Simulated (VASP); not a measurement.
# ZnS (F-43m) in VASP: single point with B3LYP

Aim: the single point of ZnS with B3LYP.

Everything below comes from runs of VASP 6.6.1. Logs are shortened: lines on timing, memory, paths and dates and some standing lists are left out, and cuts for length are marked.

### 1 The cell of the first run

Symmetry: F-43m, No. 216, cubic system. The conventional cell has a = 5.444 Å, b = 5.444 Å, c = 5.444 Å, α = 90.00°, β = 90.00°, γ = 90.00°. Within 3.1 Å of Zn (site symmetry -43m) lie 4 S at 2.36 Å. S (site symmetry -43m) has 4 Zn at 2.36 Å within 3.1 Å.

### 2 Single point, B3LYP

The input, POSCAR:

```
ZnS
1.0
    0.0000000000      2.7218303751      2.7218303751
    2.7218303751      0.0000000000      2.7218303751
    2.7218303751      2.7218303751      0.0000000000
Zn S
1 1
Direct
    0.0000000000      0.0000000000      0.0000000000
    0.7500000000      0.7500000000      0.7500000000
```

The input, INCAR.step1:

```
ALGO = Normal ; EDIFF = 1E-5
ENCUT = 400 ; GGA = PE
GGA_COMPAT = F ; ISIF = 2
ISMEAR = -1 ; LASPH = T
LREAL = F ; LWAVE = T
NBANDS = 16 ; NELM = 120
PREC = Accurate ; SIGMA = 0.01
```

The input, INCAR.step2:

```
AEXX = 0.2 ; AGGAC = 0.81
AGGAX = 0.72 ; ALDAC = 0.19
ALGO = Normal ; EDIFF = 1E-6
ENCUT = 400 ; GGA = B3
GGA_COMPAT = F ; ISIF = 2
ISMEAR = -1 ; ISTART = 1
LASPH = T ; LCHARG = T
LELF = T ; LHFCALC = T
LREAL = F ; LVHAR = T
LWAVE = F ; NBANDS = 16
NELM = 120 ; PREC = Accurate
PRECFOCK = Normal ; SIGMA = 0.01
```

The input, KPOINTS:

```
k-points
0
Gamma
  6 6 6
```

Potentials or basis: VASP PAW PBE potentials, release 64 (Zn, S).

Launch:

```
$ cat potpaw_PBE.64/Zn/POTCAR potpaw_PBE.64/S/POTCAR > POTCAR
$ cp INCAR.step1 INCAR
$ mpirun -np 1 vasp_std > vasp.out
$ cp INCAR.step2 INCAR
$ mpirun -np 1 vasp_std > vasp.out
```

OUTCAR:

```text
AEXX = 0.2
   EDIFF = 1E-6
   ENCUT = 400
   GGA = B3
   ISIF = 2
   ISMEAR = -1
   ISTART = 1
   LASPH = T
   LHFCALC = T
   LREAL = F
   NELM = 120
   PREC = Accurate
   PRECFOCK = Normal

 ion  position               nearest neighbor table
   1  0.000  0.000  0.000-   2 2.36   2 2.36   2 2.36   2 2.36
   2  0.750  0.750  0.750-   1 2.36   1 2.36   1 2.36   1 2.36

  LATTYP: Found a face centered cubic cell.
 ALAT       =     5.4436607502

  Lattice vectors:

 A1 = (   0.0000000000,   2.7218303751,   2.7218303751)
 A2 = (   2.7218303751,   0.0000000000,   2.7218303751)
 A3 = (   2.7218303751,   2.7218303751,   0.0000000000)

Analysis of symmetry for initial positions (statically):
=====================================================================
 Subroutine PRICEL returns:
 Original cell was already a primitive cell.

 Routine SETGRP: Setting up the symmetry group for a
 face centered cubic supercell.

 Subroutine GETGRP returns: Found 24 space group operations
 (whereof 24 operations were pure point group operations)
 out of a pool of 48 trial point group operations.

The static configuration has the point symmetry T_d .

Analysis of symmetry for dynamics (positions and initial velocities):
=====================================================================
 Subroutine PRICEL returns:
 Original cell was already a primitive cell.

 Routine SETGRP: Setting up the symmetry group for a
 face centered cubic supercell.

 Subroutine GETGRP returns: Found 24 space group operations
 (whereof 24 operations were pure point group operations)
 out of a pool of 48 trial point group operations.

The dynamic configuration has the point symmetry T_d .

 Subroutine INISYM returns: Found 24 space group operations
 (whereof 24 operations are pure point group operations),
 and found     1 'primitive' translations

----------------------------------------------------------------------------------------

                                     Primitive cell

  volume of cell :      40.3286

  direct lattice vectors                    reciprocal lattice vectors
     0.000000000  2.721830375  2.721830375    -0.183699912  0.183699912  0.183699912
     2.721830375  0.000000000  2.721830375     0.183699912 -0.183699912  0.183699912
     2.721830375  2.721830375  0.000000000     0.183699912  0.183699912 -0.183699912

  length of vectors
     3.849249431  3.849249431  3.849249431     0.318177581  0.318177581  0.318177581

  position of ions in fractional coordinates (direct lattice)
     0.000000000  0.000000000  0.000000000
     0.750000000  0.750000000  0.750000000

  ion indices of the primitive-cell ions
   primitive index   ion index
                 1           1
                 2           2

----------------------------------------------------------------------------------------

 KPOINTS: k-points

Automatic generation of k-mesh.
 Grid dimensions read from file:
 generate k-points for:    6    6    6

 Generating k-lattice:

  Cartesian coordinates                     Fractional coordinates (reciprocal lattice)
    -0.030616652  0.030616652  0.030616652     0.166666667  0.000000000  0.000000000
     0.030616652 -0.030616652  0.030616652     0.000000000  0.166666667  0.000000000
     0.030616652  0.030616652 -0.030616652     0.000000000  0.000000000  0.166666667

  Length of vectors
     0.053029597  0.053029597  0.053029597

  Shift w.r.t. Gamma in fractional coordinates (k-lattice)
     0.000000000  0.000000000  0.000000000

 Subroutine IBZKPT returns following result:
 ===========================================

 Found     16 irreducible k-points:

 Following reciprocal coordinates:
            Coordinates               Weight
  0.000000  0.000000  0.000000      1.000000
  0.166667  0.000000  0.000000      8.000000
  0.333333  0.000000  0.000000      8.000000
  0.500000  0.000000  0.000000      4.000000
  0.166667  0.166667  0.000000      6.000000
  0.333333  0.166667  0.000000     24.000000
[... 8 lines left out ...]
 -0.333333  0.333333  0.166667     24.000000
 -0.333333  0.500000  0.166667     12.000000
   k-points           NKPTS =     16   k-points in BZ     NKDIM =    216   number of bands    NBANDS=     16
   number of dos      NEDOS =    301   number of ions     NIONS =      2
   total plane-waves  NPLWV =  21952
   dimension x,y,z NGX =    28 NGY =   28 NGZ =   28
   dimension x,y,z NGXF=    56 NGYF=   56 NGZF=   56
   ions per type =               1   1
   NGX,Y,Z   is equivalent  to a cutoff of  12.09, 12.09, 12.09 a.u.
   NGXF,Y,Z  is equivalent  to a cutoff of  24.19, 24.19, 24.19 a.u.
 SYSTEM =  unknown system
   PREC   = accura    normal or accurate (medium, high low for compatibility)
   ISTART =      1    job   : 0-new  1-cont  2-samecut
   ICHARG =      0    charge: 1-file 2-atom 10-const
   ISPIN  =      1    spin polarized calculation?
   LNONCOLLINEAR =      F non collinear calculations
   LSORBIT =      F    spin-orbit coupling
   LASPH  =      T    aspherical Exc in radial PAW
   ENCUT  =  400.0 eV  29.40 Ry    5.42 a.u.   6.28  6.28  6.28*2*pi/ulx,y,z
   NELM   =    120;   NELMIN=  2; NELMDL=  0     # of ELM steps
   EDIFF  = 0.1E-05   stopping-criterion for ELM
   LREAL  =      F    real-space projection
   EDIFFG = 0.1E-04   stopping-criterion for IOM
   NSW    =      0    number of steps for IOM
   IBRION =     -1    ionic relax: 0-MD 1-quasi-New 2-CG
   NFREE  =      0    steps in history (QN), initial steepest desc. (CG)
   ISIF   =      2    stress and relaxation
   ISYM   =      3    0-nonsym 1-usesym 2-fastsym
   POTIM  = 0.5000    time-step for ionic-motion
   TEBEG  =    0.0;   TEEND  =   0.0 temperature during run
   PSTRESS=    0.0 pullay stress
   NELECT =      18.0000    total number of electrons
   NUPDOWN=      -1.0000    fix difference up-down
   EMIN   =  10.00;   EMAX   =-10.00  energy-range for DOS
   EFERMI =   0.00;   METHOD = LEGACY
   ISMEAR =    -1;   SIGMA  =   0.01  broadening in eV -4-tet -1-fermi 0-gaus
   EFERMI_NEDOS =   21; number of points for ismear=-14 and -15
   IALGO  =     38    algorithm
   IMIX   =      1    mixing-type and parameters
     AMIX     =   0.40;   BMIX     =  1.00
     AMIX_MAG =   1.60;   BMIX_MAG =  1.00
  volume/ion in A,a.u.               =      20.16       136.08
  Fermi-wavevector in a.u.,A,eV,Ry     =   1.251107  2.364250 21.296789  1.565270
  Thomas-Fermi vector in A             =   2.385070
   LORBIT       =      0    0 simple, 1 ext, 2 COOP (PROOUT), +10 PAW based schemes
   GGA     = B3    functional components
   LHFCALC =     T    Hartree Fock is set to
   PRECFOCK=normal    Normal, Fast or Accurate (Low or Medium for compatibility)
   ENCUT4O =  -1.0   cutoff for four orbital integrals eV
   NKREDX  =     1    reduce k-point grid by
   NKREDY  =     1    reduce k-point grid by
   NKREDZ  =     1    reduce k-point grid by
   AEXX    =    0.2000 exact exchange contribution
   HFSCREEN=    0.0000 screening length (either q_TF or 0.3 A-1)
   HFSCREENC=   0.0000 screening length for correlation (either q_TF or 0.3 A-1)
   ENCUTFOCK=  -1.0 apply spherical cutoff to Coloumb kernel
   IVDW    =     0    specifies the selected vdW correction
   LEPSILON=     F    determine dielectric tensor
   LRPA    =     F    only Hartree local field effects (RPA)
 non-spin polarized calculation
  energy-cutoff  :      400.00
  volume of cell :       40.33
 maximum number of plane-waves:       754
 NGX is ok and might be reduce to    28

 number of electron      17.9999988 magnetization

 Free energy of the ion-electron system (eV)
  ---------------------------------------------------
  ext. energy  EPLUGINS =         0.00000000
  ---------------------------------------------------
  free energy    TOTEN  =        -7.63569752 eV

  energy without entropy =       -7.63569752  energy(sigma->0) =       -7.63569752

 E-fermi :   1.4343     XC(G=0):  -7.6137

 val. band max:        1.2060555953   @ k =   0.0000   0.0000   0.0000
 cond. band min:       4.7304454416   @ k =   0.0000   0.0000   0.0000
 fundamental gap:      3.5243898463
 Fermi energy:         1.4343020283

 k-point     1 :       0.0000    0.0000    0.0000
  band No.  band energies     occupation
      1     -12.7489      2.00000
      2      -6.4218      2.00000
      3      -6.4218      2.00000
      4      -6.4218      2.00000
      5      -6.0054      2.00000
      6      -6.0054      2.00000
[... 8 lines left out ...]
     15      14.8013      0.00000
     16      14.8242      0.00000

 k-point     2 :       0.1667    0.0000    0.0000
  band No.  band energies     occupation
      1     -12.5443      2.00000
      2      -6.3908      2.00000
      3      -6.3908      2.00000
      4      -6.3831      2.00000
      5      -6.0071      2.00000
      6      -6.0071      2.00000
[... 8 lines left out ...]
     15      13.9687      0.00000
     16      15.6543      0.00000

 k-point     3 :       0.3333    0.0000    0.0000
  band No.  band energies     occupation
      1     -12.0865      2.00000
      2      -6.3393      2.00000
      3      -6.3393      2.00000
      4      -6.1572      2.00000
      5      -5.9969      2.00000
      6      -5.9969      2.00000
[... 8 lines left out ...]
     15      14.6057      0.00000
     16      14.8107      0.00000

 k-point     4 :       0.5000    0.0000    0.0000
  band No.  band energies     occupation
      1     -11.8268      2.00000
      2      -6.3207      2.00000
      3      -6.3207      2.00000
      4      -5.9824      2.00000
      5      -5.9824      2.00000
      6      -5.7850      2.00000
[... 8 lines left out ...]
     15      16.5299      0.00000
     16      16.5299      0.00000
[... 172 lines left out ...]
 k-point    14 :       0.5000    0.3333    0.1667
  band No.  band energies     occupation
      1     -11.7724      2.00000
      2      -6.2857      2.00000
      3      -6.2617      2.00000
      4      -6.1256      2.00000
      5      -5.9821      2.00000
      6      -5.8833      2.00000
[... 8 lines left out ...]
     15      16.9952      0.00000
     16      17.6794      0.00000

 k-point    15 :      -0.3333    0.3333    0.1667
  band No.  band energies     occupation
      1     -11.5975      2.00000
      2      -6.2748      2.00000
      3      -6.2288      2.00000
      4      -6.0493      2.00000
      5      -6.0028      2.00000
      6      -5.6597      2.00000
[... 8 lines left out ...]
     15      16.7587      0.00000
     16      17.5302      0.00000

 k-point    16 :      -0.3333    0.5000    0.1667
  band No.  band energies     occupation
      1     -11.5167      2.00000
      2      -6.2700      2.00000
      3      -6.1847      2.00000
      4      -6.0883      2.00000
      5      -5.9823      2.00000
      6      -5.6308      2.00000
[... 8 lines left out ...]
     15      17.0529      0.00000
     16      17.8574      0.00000

------------------------ aborting loop because EDIFF is reached ----------------------------------------

  FORCE on cell =-STRESS in cart. coord.  units (eV):
  Direction    XX          YY          ZZ          XY          YZ          ZX
  --------------------------------------------------------------------------------------
  -------------------------------------------------------------------------------------
  Total        0.3359856      0.3359856      0.3359856      0.0000000      0.0000000     -0.0000000
  in kB       13.3480562     13.3480562     13.3480562      0.0000000      0.0000000     -0.0000000
  external PRESSURE =      13.3480562 kB  Pullay stress =       0.0000000 kB

 VOLUME and BASIS-vectors are now :
 -----------------------------------------------------------------------------
  energy-cutoff  :      400.00
  volume of cell :       40.33
      direct lattice vectors                 reciprocal lattice vectors
     0.000000000  2.721830375  2.721830375    -0.183699912  0.183699912  0.183699912
     2.721830375  0.000000000  2.721830375     0.183699912 -0.183699912  0.183699912
     2.721830375  2.721830375  0.000000000     0.183699912  0.183699912 -0.183699912

 POSITION                                       TOTAL-FORCE (eV/Angst)
 -----------------------------------------------------------------------------------
      0.00000      0.00000      0.00000         0.000000      0.000000      0.000000
      4.08275      4.08275      4.08275        -0.000000     -0.000000     -0.000000
 -----------------------------------------------------------------------------------
    total drift:                               -0.000370     -0.000170     -0.000176

  FREE ENERGIE OF THE ION-ELECTRON SYSTEM (eV)
  ---------------------------------------------------
  free  energy   TOTEN  =        -7.6356975236 eV

  energy  without entropy=       -7.6356975236  energy(sigma->0) =       -7.63569752
```

It took 40 min on 1 thread of Intel Xeon 8259CL, shared host; peak memory 0.14 GiB.

What came out:

```
Free energy            : -7.6357 eV
Pressure               : 1.3 GPa
Band gap on the k mesh : 3.52 eV
```

Caveat: the PAW data sets were made with another functional, which shifts forces and pressure a little.
